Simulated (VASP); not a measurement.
**As: electric field gradients with LDA**

Crystal: As.

```xyz
2
Lattice="3.0218 0.0000 0.0000 -1.5109 2.6170 0.0000 0.0000 0.0000 5.0708" Properties=species:S:1:pos:R:3 pbc="T T T"
As    0.0000    1.7447    1.2677
As    1.5109    0.8723    3.8031
```

This isn't the form of As at room conditions, which is rhombohedral.

```yaml
Program: VASP 6.6.1
Task: electric field gradients
Functional: LDA
Potentials_or_basis: VASP PAW LDA potentials, release 64 (As)
Cutoff: 400 eV
k_mesh: 15 × 15 × 8
Occupations: fermi-dirac, width 0.08 eV
Spin: no spin polarisation
Dipole_correction: no
Further_INCAR_settings: ALGO = Normal; EDIFF = 1e-08; NBANDS = 12
```

| Property | Result |
| --- | --- |
| Pressure | -7.8 GPa |
| Band gap on the k mesh | zero (bands 5 and 6 overlap by 8.18 eV) |
| Largest electric field gradient by atom | As +0.8 V/Å² |

Stress tensor (GPa, compression positive):
```
-7.96  0.00  0.00
 0.00 -7.96  0.00
 0.00  0.00 -7.52
```

Levels at points of the mesh, in eV from the Fermi level:
```tsv
k point	band 2	band 3	band 4	band 5	band 6	band 7	band 8	band 9
(0.00, 0.00, 0.00)	-10.97	-6.48	3.89	3.89	4.88	5.30	5.30	9.46
(0.00, 0.00, 0.50)	-13.47	-1.39	-1.39	4.59	4.59	4.59	4.59	10.61
```

Electric field gradients, principal values (V/Å²):
| atom | least | middle | greatest (by size) |
| --- | --- | --- | --- |
| 1 As | -0.384 | -0.385 | 0.768 |
| 2 As | -0.384 | -0.385 | 0.768 |

It took 14 s on 1 thread of Intel Xeon 8481C, on a shared host, peak memory 0.15 GiB.

Caveat: the cell stands under tension; without QUAD_EFG the Cq values of the log hold for a quadrupole moment of 1 mb, not for the nuclei.
